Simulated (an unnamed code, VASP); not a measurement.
Two plane-wave programs on Cd

Contents of INCAR:

```
SYSTEM = Cd
PREC = Accurate
ENCUT = 630
EDIFF = 1E-7
ISMEAR = 0
SIGMA = 0.1
LREAL = .FALSE.
LASPH = .TRUE.
NELM = 120
ALGO = Normal
ISIF = 3
LWAVE = .FALSE.
LCHARG = .FALSE.
GGA = PE
IBRION = 2
NSW = 80
EDIFFG = -0.05
GGA_COMPAT = .FALSE.
NELMIN = 4
```

File KPOINTS:

```
Automatic mesh
0
G
  8 8 8
  0 0 0
```

Contents of POSCAR:

```
Cd
1.0
   -1.6438224042      1.6438224042      1.6438224042
    1.6438224042     -1.6438224042      1.6438224042
    1.6438224042      1.6438224042     -1.6438224042
Cd
1
Direct
    0.0000000000      0.0000000000      0.0000000000
```

Input for the unnamed code:

```yaml
crystal:
  lattice:
    - [-1.6438224042, 1.6438224042, 1.6438224042]
    - [1.6438224042, -1.6438224042, 1.6438224042]
    - [1.6438224042, 1.6438224042, -1.6438224042]
  atoms:
    - { symbol: Cd, position: [0.0, 0.0, 0.0] }
basis:
  ecutwfc: 420
kpoints:
  mp_grid: { grid: [8, 8, 8] }
hamiltonian:
  xc: pbe
scf:
  occupations: { method: gaussian, width: 0.1 }
output:
  forces: true
  stress: true
  eigenvalues: true
relax:
  adjacent_minimum: "off"
  f_tol: 0.05
  max_steps: 60
  cell: { stress_tol: 0.5 }
```

Alike in both runs: task relaxation of cell and atoms; functional PBE; k mesh 8 × 8 × 8; occupations gaussian, width 0.1 eV; no spin polarisation.

|  | VASP | unnamed code |
| --- | --- | --- |
| version | VASP 6.6.1 | unnamed code |
| potentials or method | VASP PAW PBE potentials, release 64 (Cd_sv_GW), cutoff 630 eV | scalar-relativistic, plane waves, PAW |
| valence electrons in the cell | 20 | 20 |

|  | VASP | unnamed code | unnamed code less VASP |
| --- | --- | --- | --- |
| gap on the k mesh at the Fermi level, each at its own relaxed structure (eV) | none | none | - |
| relaxed volume (Å³/atom) | 22.07 | 23.41 | +1.337 |
| relaxed length of the cell vector where the two differ most in proportion (Å) | 3.061 | 3.121 | +0.0606 |

A gap of «none» marks a metal or a gap that the smearing closes. One of these differences is far larger than is usual between the two programs; its cause wasn't traced.

Noted on VASP's run: the volume moved by over 15 %.

Cost of the runs:

|  | unnamed code | VASP |
| --- | --- | --- |
| wall time | 6.1 s | not given |
| run on | 1 thread | 1 core |
| processor | AMD EPYC 7R43 (Zen 3) | Intel Xeon Platinum 8375C (Ice Lake) |
| launch command | `dft run input.yaml --threads 1 --pin off --max-ram 2560MiB --backend cpu --events-out ev --progress --plain --runs-dir out` | `mpirun -np 1 vasp_std > vasp.out` |

Each run was timed once on a shared host, so it is rough. The unnamed code's time covers its whole relaxation, of 7 steps. The unnamed code was a development build.
